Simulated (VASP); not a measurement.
# B15HN16 (a cell with a defect) in VASP: notebook

B15HN16 (a cell with a defect) is run at these levels: PBE; tasks: single point.

Program: VASP 6.6.1. These are calculated values, not measurements. Logs are shortened: lines on timing, memory, paths and dates and some standing lists are left out, and cuts for length are marked.

## 1. The cell of the first run

The cell holds a defect, 32 atoms: a = 6.277 Å, b = 6.277 Å, c = 6.277 Å, α = 109.47°, β = 109.47°, γ = 109.47°.

## 2. Single point, PBE

INCAR

```
SYSTEM = B15HN16
  ALGO = Normal
  EDIFF = 1E-6
  ENCUT = 520
  GGA = PE
  GGA_COMPAT = .False.
  ISIF = 2
  ISMEAR = -1
  LASPH = .True.
  LCHARG = .True.
  LELF = .True.
  LREAL = Auto
  LVHAR = .True.
  LWAVE = .False.
  NBANDS = 85
  NELECT = 128.0
  NELM = 120
  PREC = Accurate
  SIGMA = 0.01
```

KPOINTS

```
Automatic mesh
0
Gamma
  1 1 1
  0.25 0.25 0.25
```

POSCAR

```
B15HN16
1.0
   -3.6241103844      3.6241103844     -3.6241103844
    3.6241103844      3.6241103844      3.6241103844
    3.6241103844     -3.6241103844     -3.6241103844
B N H
15 16 1
Direct
   -0.0028544084     -0.0028402432     -0.0032471174
    0.0084993148      0.2509129047      0.7532152218
    0.0085018335      0.5031072998      0.5010246039
   -0.0028539846      0.7466426956      0.2472698104
    0.2508992706      0.0085139568      0.7532183508
    0.2508996957      0.5031058868      0.2586227799
    0.2496384323      0.7498929044      0.0000003830
    0.5030922070      0.0085134131      0.5010219059
    0.5030934289      0.2509131405      0.2586229173
    0.4915672995      0.4915815556     -0.0050240278
    0.4915690553      0.7448703450      0.7416920537
    0.7466272599     -0.0028443453      0.2472652438
    0.7498806423      0.2496555505      0.0000043427
    0.7448514711      0.4915804891      0.7416900330
    0.7498772097      0.7498951107      0.4997638302
   -0.0158391080     -0.0158284779      0.2342822467
   -0.0024271104      0.2495404878      0.0025820334
    0.0056400197      0.5026459967      0.7527541432
   -0.0024271247      0.7524701354      0.4996501257
    0.2495231442     -0.0024158815      0.0025772137
    0.2494362821      0.2494503083      0.7712351309
    0.2494380586      0.5211252309      0.4995606247
    0.2495254217      0.7524684391      0.2476950677
    0.5026305277      0.0056534591      0.7527547537
    0.5211101761      0.2494485642      0.4995578035
    0.5026285759      0.5026456730      0.2557625799
    0.4974081785      0.7486666180     -0.0012258368
    0.7524572197     -0.0024145784      0.4996482788
    0.7524564264      0.2495389227      0.2476938018
    0.7486524746      0.4974256617     -0.0012244012
    0.7486511612      0.7486678255      0.7475331787
    0.1514297484      0.1514444469      0.4015534148
```

Potentials or basis: VASP PAW PBE potentials, release 64 (B, N, H).

Command:

```sh
$ cat potpaw_PBE.64/B/POTCAR potpaw_PBE.64/N/POTCAR potpaw_PBE.64/H/POTCAR > POTCAR
$ mpirun -np 1 vasp_std > vasp.out
```

OUTCAR:

```text
SYSTEM = B15HN16
   EDIFF = 1E-6
   ENCUT = 520
   GGA = PE
   ISIF = 2
   ISMEAR = -1
   LASPH = .True.
   LREAL = Auto
   NELECT = 128.0
   NELM = 120
   PREC = Accurate

 ion  position               nearest neighbor table
   1  0.997  0.997  0.997-  16 1.55  31 1.56  20 1.57  17 1.57
   2  0.008  0.251  0.753-  21 1.48  18 1.59  17 1.59  28 1.60
   3  0.009  0.503  0.501-  22 1.48  18 1.59  19 1.59  29 1.60
   4  0.997  0.747  0.247-  16 1.55  30 1.56  19 1.57  23 1.57
   5  0.251  0.009  0.753-  21 1.48  24 1.59  20 1.59  19 1.60
   6  0.251  0.503  0.259-  22 1.48  26 1.59  23 1.59  17 1.60
[... 12 lines left out ...]
  19  0.998  0.752  0.500-  15 1.55   4 1.57   3 1.59   5 1.60
  20  0.250  0.998  0.003-   7 1.55   1 1.57   5 1.59   9 1.60
  21  0.249  0.249  0.771-   2 1.48   5 1.48  10 1.49
  22  0.249  0.521  0.500-   3 1.48   6 1.48  11 1.49
  23  0.250  0.752  0.248-   7 1.55   4 1.57   6 1.59   8 1.60
  24  0.503  0.006  0.753-  13 1.55   5 1.59   8 1.59  11 1.59
  25  0.521  0.249  0.500-   8 1.48   9 1.48  14 1.49
  26  0.503  0.503  0.256-  15 1.55   6 1.59   9 1.59  10 1.59
  27  0.497  0.749  0.999-   7 1.56  12 1.56  11 1.59  10 1.59
  28  0.752  0.998  0.500-  15 1.55  12 1.57   8 1.59   2 1.60
  29  0.752  0.250  0.248-  13 1.55  12 1.57   9 1.59   3 1.60
  30  0.749  0.497  0.999-  13 1.56   4 1.56  14 1.59  10 1.59
  31  0.749  0.749  0.748-  15 1.56   1 1.56  11 1.59  14 1.59
  32  0.151  0.151  0.402-  16 1.05

  LATTYP: Found a body centered cubic cell.
 ALAT       =     7.2482207688

  Lattice vectors:

 A1 = (  -3.6241103844,   3.6241103844,  -3.6241103844)
 A2 = (   3.6241103844,   3.6241103844,   3.6241103844)
 A3 = (   3.6241103844,  -3.6241103844,  -3.6241103844)

Analysis of symmetry for initial positions (statically):
=====================================================================
 Subroutine PRICEL returns:
 Original cell was already a primitive cell.

 Routine SETGRP: Setting up the symmetry group for a
 body centered cubic supercell.

 Subroutine GETGRP returns: Found  6 space group operations
 (whereof  1 operations were pure point group operations)
 out of a pool of 48 trial point group operations.

The static configuration has the point symmetry C_1 .
 The point group associated with its full space group is C_3v.

Analysis of symmetry for dynamics (positions and initial velocities):
=====================================================================
 Subroutine PRICEL returns:
 Original cell was already a primitive cell.

 Routine SETGRP: Setting up the symmetry group for a
 body centered cubic supercell.

 Subroutine GETGRP returns: Found  6 space group operations
 (whereof  1 operations were pure point group operations)
 out of a pool of 48 trial point group operations.

The dynamic configuration has the point symmetry C_1 .
 The point group associated with its full space group is C_3v.

 Subroutine INISYM returns: Found  6 space group operations
 (whereof  1 operations are pure point group operations),
 and found     1 'primitive' translations

----------------------------------------------------------------------------------------

                                     Primitive cell

  volume of cell :     190.3988

  direct lattice vectors                    reciprocal lattice vectors
    -3.624110384  3.624110384 -3.624110384     0.000000000  0.137964893 -0.137964893
     3.624110384  3.624110384  3.624110384     0.137964893  0.137964893  0.000000000
     3.624110384 -3.624110384 -3.624110384     0.137964893  0.000000000 -0.137964893

  length of vectors
     6.277143318  6.277143318  6.277143318     0.195111822  0.195111822  0.195111822

  position of ions in fractional coordinates (direct lattice)
     0.997145592  0.997159757  0.996752883
     0.008499315  0.250912905  0.753215222
     0.008501833  0.503107300  0.501024604
     0.997146015  0.746642696  0.247269810
     0.250899271  0.008513957  0.753218351
     0.250899696  0.503105887  0.258622780
[... 24 lines left out ...]
     0.748651161  0.748667826  0.747533179
     0.151429748  0.151444447  0.401553415

  ion indices of the primitive-cell ions
   primitive index   ion index
                 1           1
                 2           2
                 3           3
                 4           4
                 5           5
                 6           6
[... 24 lines left out ...]
                31          31
                32          32

----------------------------------------------------------------------------------------

 KPOINTS: Automatic mesh

Automatic generation of k-mesh.
 Grid dimensions read from file:
 generate k-points for:    1    1    1

 Generating k-lattice:

  Cartesian coordinates                     Fractional coordinates (reciprocal lattice)
     0.000000000  0.137964893 -0.137964893     1.000000000  0.000000000  0.000000000
     0.137964893  0.137964893  0.000000000     0.000000000  1.000000000  0.000000000
     0.137964893  0.000000000 -0.137964893     0.000000000  0.000000000  1.000000000

  Length of vectors
     0.195111822  0.195111822  0.195111822

  Shift w.r.t. Gamma in fractional coordinates (k-lattice)
     0.250000000  0.250000000  0.250000000

 Subroutine IBZKPT returns following result:
 ===========================================

 Found      1 irreducible k-points:

 Following reciprocal coordinates:
            Coordinates               Weight
  0.250000  0.250000  0.250000      2.000000
   k-points           NKPTS =      1   k-points in BZ     NKDIM =      1   number of bands    NBANDS=     85
   number of dos      NEDOS =    301   number of ions     NIONS =     32
   total plane-waves  NPLWV = 110592
   dimension x,y,z NGX =    48 NGY =   48 NGZ =   48
   dimension x,y,z NGXF=    96 NGYF=   96 NGZF=   96
   ions per type =              15  16   1
   NGX,Y,Z   is equivalent  to a cutoff of  12.71, 12.71, 12.71 a.u.
   NGXF,Y,Z  is equivalent  to a cutoff of  25.42, 25.42, 25.42 a.u.
 SYSTEM =  B15HN16
   PREC   = accura    normal or accurate (medium, high low for compatibility)
   ISTART =      0    job   : 0-new  1-cont  2-samecut
   ICHARG =      2    charge: 1-file 2-atom 10-const
   ISPIN  =      1    spin polarized calculation?
   LNONCOLLINEAR =      F non collinear calculations
   LSORBIT =      F    spin-orbit coupling
   LASPH  =      T    aspherical Exc in radial PAW
   ENCUT  =  520.0 eV  38.22 Ry    6.18 a.u.  11.67 11.67 11.67*2*pi/ulx,y,z
   NELM   =    120;   NELMIN=  2; NELMDL= -5     # of ELM steps
   EDIFF  = 0.1E-05   stopping-criterion for ELM
   LREAL  =      T    real-space projection
   EDIFFG = 0.1E-04   stopping-criterion for IOM
   NSW    =      0    number of steps for IOM
   IBRION =     -1    ionic relax: 0-MD 1-quasi-New 2-CG
   NFREE  =      0    steps in history (QN), initial steepest desc. (CG)
   ISIF   =      2    stress and relaxation
   ISYM   =      2    0-nonsym 1-usesym 2-fastsym
   POTIM  = 0.5000    time-step for ionic-motion
   TEBEG  =    0.0;   TEEND  =   0.0 temperature during run
   PSTRESS=    0.0 pullay stress
   NELECT =     128.0000    total number of electrons
   NUPDOWN=      -1.0000    fix difference up-down
   EMIN   =  10.00;   EMAX   =-10.00  energy-range for DOS
   EFERMI =   0.00;   METHOD = LEGACY
   ISMEAR =    -1;   SIGMA  =   0.01  broadening in eV -4-tet -1-fermi 0-gaus
   EFERMI_NEDOS =   21; number of points for ismear=-14 and -15
   IALGO  =     38    algorithm
   IMIX   =      4    mixing-type and parameters
     AMIX     =   0.40;   BMIX     =  1.00
     AMIX_MAG =   1.60;   BMIX_MAG =  1.00
  volume/ion in A,a.u.               =       5.95        40.15
  Fermi-wavevector in a.u.,A,eV,Ry     =   1.434135  2.710122 27.983695  2.056744
  Thomas-Fermi vector in A             =   2.553577
   LORBIT       =      0    0 simple, 1 ext, 2 COOP (PROOUT), +10 PAW based schemes
   GGA     = PE    functional components
   LHFCALC =     F    Hartree Fock is set to
   AEXX    =    0.0000 exact exchange contribution
   IVDW    =     0    specifies the selected vdW correction
   LEPSILON=     F    determine dielectric tensor
   LRPA    =     F    only Hartree local field effects (RPA)
 non-spin polarized calculation
  energy-cutoff  :      520.00
  volume of cell :      190.40
 maximum number of plane-waves:      5072
 NGX is ok and might be reduce to    48

 number of electron     128.0000014 magnetization

 Free energy of the ion-electron system (eV)
  ---------------------------------------------------
  ext. energy  EPLUGINS =         0.00000000
  ---------------------------------------------------
  free energy    TOTEN  =      -253.47209147 eV

  energy without entropy =     -253.47209147  energy(sigma->0) =     -253.47209147

 E-fermi :   8.2179     XC(G=0): -12.7293

 val. band max:        7.9684151525   @ k =   0.2500   0.2500   0.2500
 cond. band min:      14.2768558525   @ k =   0.2500   0.2500   0.2500
 fundamental gap:      6.3084407000
 Fermi energy:         8.2178673026

 k-point     1 :       0.2500    0.2500    0.2500
  band No.  band energies     occupation
      1     -12.0225      2.00000
      2     -11.8000      2.00000
      3     -11.7999      2.00000
      4     -11.2562      2.00000
      5      -9.1190      2.00000
      6      -8.7413      2.00000
[... 68 lines left out ...]
     75      15.0408      0.00000
     76      15.0409      0.00000
 [bands above 76 left out]

------------------------ aborting loop because EDIFF is reached ----------------------------------------

  FORCE on cell =-STRESS in cart. coord.  units (eV):
  Direction    XX          YY          ZZ          XY          YZ          ZX
  --------------------------------------------------------------------------------------
  -------------------------------------------------------------------------------------
  Total       30.3482113     30.3482113     30.3482113     -1.6998759      1.6998759      1.6998759
  in kB      255.3756230    255.3756230    255.3756230    -14.3041993     14.3041993     14.3041993
  external PRESSURE =     255.3756230 kB  Pullay stress =       0.0000000 kB

 VOLUME and BASIS-vectors are now :
 -----------------------------------------------------------------------------
  energy-cutoff  :      520.00
  volume of cell :      190.40
      direct lattice vectors                 reciprocal lattice vectors
    -3.624110384  3.624110384 -3.624110384     0.000000000  0.137964893 -0.137964893
     3.624110384  3.624110384  3.624110384     0.137964893  0.137964893  0.000000000
     3.624110384 -3.624110384 -3.624110384     0.137964893  0.000000000 -0.137964893

 POSITION                                       TOTAL-FORCE (eV/Angst)
 -----------------------------------------------------------------------------------
      3.61239      3.61524     -3.61229        -0.003129      0.002190      0.003129
      3.60827     -1.78960     -1.85120         0.008664     -0.007548      0.021213
      3.60827      0.03836     -0.02326         0.008664     -0.021213      0.007548
     -0.01172      5.42355     -1.80398        -0.003129     -0.003129     -0.002190
      1.85132     -1.78960     -3.60818        -0.021213     -0.007548     -0.008664
      1.85130      1.79532     -0.02325        -0.021213      0.008664      0.007548
[... 24 lines left out ...]
      2.70920      2.71731     -2.70908        -0.002694     -0.009722      0.002694
      1.45533     -0.35762     -1.45522        -0.000146     -0.000146      0.000146
 -----------------------------------------------------------------------------------
    total drift:                                0.025324     -0.004091      0.030618

  FREE ENERGIE OF THE ION-ELECTRON SYSTEM (eV)
  ---------------------------------------------------
  free  energy   TOTEN  =      -253.4720914699 eV

  energy  without entropy=     -253.4720914698  energy(sigma->0) =     -253.47209147
```

Run time: 1.9 min. Hardware: 1 thread of Intel Xeon 8481C, shared host; peak memory 0.32 GiB.

What came out:

| Item | Value |
| --- | --- |
| Free energy | -253.4721 eV |
| Largest force | 0.031 eV/Å |

Forces in eV/Å, atoms in the order of the input:
```
B   -0.003  0.002  0.003
B    0.009 -0.008  0.021
B    0.009 -0.021  0.008
B   -0.003 -0.003 -0.002
B   -0.021 -0.008 -0.009
B   -0.021  0.009  0.008
B   -0.001  0.002 -0.002
B   -0.008 -0.021 -0.009
B   -0.008  0.009  0.021
B    0.008  0.021 -0.008
B    0.008  0.008 -0.021
B    0.002 -0.003  0.003
B    0.002  0.002  0.001
B    0.021  0.008 -0.008
B    0.002 -0.001 -0.002
N    0.018  0.018 -0.018
N   -0.001  0.008 -0.004
N   -0.004 -0.004  0.004
N   -0.001  0.004 -0.008
N    0.004  0.008  0.001
N   -0.006  0.005  0.006
N   -0.006 -0.006 -0.005
N    0.004 -0.001 -0.008
N   -0.004 -0.004  0.004
N    0.005 -0.006  0.006
N   -0.004 -0.004  0.004
N   -0.010 -0.003  0.003
N    0.008  0.004  0.001
N    0.008 -0.001 -0.004
N   -0.003 -0.003  0.010
N   -0.003 -0.010  0.003
H    0.000  0.000  0.000
```

Caveat: the k points lie up to 1.23 Å⁻¹ apart, too coarse for converged energies, forces and pressures; the cell carries a net charge on a neutralising background, which shifts energy and pressure; the cell is charged against a uniform background, so pressure and absolute levels hang on convention.

(Continued in part 2 of 2.)
